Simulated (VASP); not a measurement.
A run of VASP 6.6.1 is set up as follows.

File INCAR:

```
SYSTEM = Mg
PREC     = Accurate       ! precision mode
ENCUT    = 600            ! plane-wave cutoff, eV
EDIFF    = 1E-6           ! SCF threshold, eV
ISMEAR   = 0              ! smearing method
SIGMA    = 0.05           ! smearing width, eV
LREAL    = .FALSE.        ! projectors in reciprocal space
LASPH    = .TRUE.         ! aspherical terms in the spheres
NELM     = 120            ! most SCF steps
ALGO     = Normal         ! electronic algorithm
ISIF     = 2              ! what is computed and relaxed
LWAVE    = .FALSE.        ! write WAVECAR
LCHARG   = .FALSE.        ! write CHGCAR
GGA      = PS             ! functional
NBANDS   = 7              ! bands
GGA_COMPAT= .FALSE.
```

KPOINTS

```
Automatic mesh
0
G
  9 9 9
  0 0 0
```

Contents of POSCAR:

```
Mg
1.0
   -1.7791355600      1.7791355600      1.7791355600
    1.7791355600     -1.7791355600      1.7791355600
    1.7791355600      1.7791355600     -1.7791355600
Mg
1
Direct
    0.0000000000      0.0000000000      0.0000000000
```

Potentials or basis: VASP PAW PBE potentials, release 64 (Mg).

Launch:

```sh
$ cat potpaw_PBE.64/Mg/POTCAR > POTCAR
$ mpirun -np 1 vasp_std > vasp.out
```

(1) What does it give for the pressure?

(2) What does it give for the band gap on the k mesh?

Results:

(1) 0.0 GPa.

(2) zero (bands 1 and 2 overlap by 2.62 eV).

Caveat: the PAW data sets were made with another functional, which shifts forces and pressure a little.

Timing: the PBEsol single point behind this needed 13 s on one MPI rank of Intel Xeon 8259CL. The host was shared with other jobs, which can slow a run.
